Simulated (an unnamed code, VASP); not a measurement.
Two plane-wave programs on CdSe

INCAR

```
  PREC = Accurate
  ENCUT = 450
  EDIFF = 1E-7
  ISMEAR = 0
  SIGMA = 0.02
  LREAL = F
  LASPH = T
  NELM = 120
  ALGO = Normal
  ISIF = 2
  LWAVE = F
  LCHARG = F
  GGA = CA
  IBRION = 2
  NSW = 60
  EDIFFG = -0.002
  GGA_COMPAT = F
  NELMIN = 4
```

KPOINTS

```
Automatic mesh
0
Gamma
  8 8 8
```

Contents of POSCAR:

```
CdSe
1.0
   -0.0275537030      3.0065597900      3.0341134930
    3.0065597900     -0.0275537030      3.0341134930
    2.9790060870      2.9790060870      0.0000000000
Cd Se
1 1
Direct
   -0.0016523045     -0.0016523045      0.0016523045
    0.2516523045      0.2516523045      0.2483476955
```

Input for the unnamed code:

```yaml
crystal:
  lattice:
    - [-0.027553703, 3.00655979, 3.034113493]
    - [3.00655979, -0.027553703, 3.034113493]
    - [2.979006087, 2.979006087, 0.0]
  atoms:
    - { symbol: Cd, position: [-0.0016523045, -0.0016523045, 0.0016523045] }
    - { symbol: Se, position: [0.2516523045, 0.2516523045, 0.2483476955] }
basis:
  ecutwfc: 420
kpoints:
  mp_grid: { grid: [8, 8, 8] }
hamiltonian:
  xc: lda
  pseudopotentials: { kind: paw, paw: { folder: soft_1 } }
scf:
  occupations: { method: gaussian, width: 0.02 }
output:
  forces: true
  stress: true
  eigenvalues: true
relax:
  adjacent_minimum: "off"
  f_tol: 0.002
  max_steps: 40
```

Change from the starting cell: strained cell.

Alike in both runs: task relaxation of the atoms; functional LDA; k mesh 8 × 8 × 8; occupations gaussian, width 0.02 eV; no spin polarisation.

```csv
,VASP,unnamed code
version,VASP 6.6.1,unnamed code
potentials or method,"VASP PAW LDA potentials, release 64 (Cd, Se)","scalar-relativistic, plane waves, PAW"
plane-wave cutoff (eV),450,420
valence electrons in the cell,18,36
```

```csv
,VASP,unnamed code,unnamed code less VASP
"gap on the k mesh at the Fermi level, each at its own relaxed structure (eV)",0.36,0.33,-0.031
```

The unnamed code warns that its potentials were made for another functional, while VASP's fit it. LDA's correlation is that of Perdew and Zunger in VASP and of Perdew and Wang (1992) in the unnamed code. VASP's potentials hold 18 valence electrons a cell and the unnamed code's 36, so a difference there can come from the potentials and not from the codes. The unnamed code's warnings: stress scf threshold loose.

How long it took:

- unnamed code: 7.6 s of wall time on 4 threads of an Arm Neoverse V1, started by `dft run input.yaml --threads 4 --pin off --max-ram 10240MiB --backend cpu --events-out ev --progress --plain --runs-dir out`.

Each time is that of a single run on a host shared with other jobs, which can slow it. The unnamed code's time covers its whole relaxation, of 3 steps. The unnamed code was a development build. These times show the scale of the cost.
